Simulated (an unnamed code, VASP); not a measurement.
BN in VASP and in the unnamed code

```
B N
1.0
     2.52268    0.00000    0.00000
    -1.26134    2.18471    0.00000
     0.00000    0.00000    4.17434
B N
2 2
Direct
  0.33333 0.66667 0.96212
  0.66667 0.33333 0.46212
  0.33333 0.66667 0.41188
  0.66667 0.33333 0.91188
```

Change from the starting cell: polar distortion scaled by 0.40.

Alike in both runs: task single point; functional LDA; k mesh 12 × 12 × 6; no spin polarisation.

```csv
,VASP,unnamed code
version,VASP 6.6.1,unnamed code
potentials or method,"VASP PAW LDA potentials, release 64 (B, N)","scalar-relativistic, plane waves, PAW"
plane-wave cutoff (eV),600,420
occupations,"gaussian, width 0.01 eV",fixed
valence electrons in the cell,16,16
```

VASP gave:

- gap on the k mesh at the Fermi level (eV): 3.71
- least direct gap on the mesh (eV): 6.25
- pressure (GPa): 21.0
- traceless stress, the component that is largest in VASP (GPa): 23.40
- rms of the force components (eV/Å): 1.469

**Question.** Which values does the unnamed code return?

**Answer.** gap on the k mesh at the Fermi level (eV): 3.72; least direct gap on the mesh (eV): 6.26; pressure (GPa): 20.0; traceless stress, the component that is largest in VASP (GPa): 24.07; rms of the force components (eV/Å): 1.463.

The unnamed code warns that its potentials were made for another functional, while VASP's fit it. LDA's correlation is that of Perdew and Zunger in VASP and of Perdew and Wang (1992) in the unnamed code. Atom by atom the forces differ by 0.006 eV/Å (rms over components).

How long it took:

- unnamed code: 8.7 s of wall time on 4 threads of an AMD EPYC (Zen 3), started by `dft run input.yaml --threads 4 --pin off --max-ram 10240MiB --backend cpu --events-out ev --progress --plain --runs-dir out`.

Each run was timed once on a shared host, so it is rough. A time includes anything else that the run computed. The unnamed code was a development build.
